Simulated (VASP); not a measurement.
# Zr3S2: single point with PBE

Zr3S2:

```xyz
5
Lattice="3.5761 0.0000 0.0000 -1.7881 3.0970 0.0000 0.0000 0.0000 8.7588" Properties=species:S:1:pos:R:3 pbc="T T T"
Zr    0.0000    0.0000    0.0000
Zr    1.7881    1.0323    3.0862
Zr    0.0000    2.0647    5.6727
S     1.7881    1.0323    7.1931
S     0.0000    2.0647    1.5657
```

This cell differs from its parent crystal: atoms taken out.

| Quantity | Value |
| --- | --- |
| Program | VASP 6.6.1 |
| Task | single point |
| Functional | PBE |
| Potentials or basis | VASP PAW PBE potentials, release 64 (Zr_sv, S) |
| Cutoff | 500 eV |
| k mesh | 6 × 6 × 2 |
| Occupations | gaussian, width 0.1 eV |
| Spin | no spin polarisation |

```yaml
Pressure: 0.1 GPa
Largest_force: 0.145 eV/Å
Band_gap_on_the_k_mesh: zero (bands 24 and 25 overlap by 0.88 eV)
```

Forces in eV/Å, atoms in the order of the input:
```
Zr   0.000  0.000  0.000
Zr   0.000  0.000 -0.145
Zr   0.000  0.000  0.145
S    0.000  0.000 -0.124
S    0.000  0.000  0.124
```

Stress tensor (GPa, compression positive):
```
 0.55  0.00  0.00
 0.00  0.55  0.00
 0.00  0.00 -0.71
```

Levels at points of the mesh, in eV from the Fermi level:
```
           k point  band 20  band 21  band 22  band 23  band 24  band 25  band 26  band 27  band 28  band 29
(0.00, 0.00, 0.00)    -4.13    -2.36    -0.68    -0.68    -0.58    -0.23     0.27     0.27     1.23     1.23
(0.50, 0.00, 0.00)    -4.68    -2.98    -1.07    -0.63     0.29     0.56     1.41     1.61     2.21     2.44
(0.00, 0.00, 0.50)    -4.06    -1.77    -1.26    -0.59    -0.59    -0.01    -0.01     0.40     0.40     0.58
(0.50, 0.00, 0.50)    -4.63    -2.82    -1.32    -0.89    -0.15     0.74     1.48     2.20     2.45     2.65
```

Wall time 48 s on 1 thread of Intel(R) Xeon(R) Processor (Emerald Rapids), on a shared host, peak memory 0.22 GiB.

Caveat: the cell differs from its parent crystal (atoms taken out).
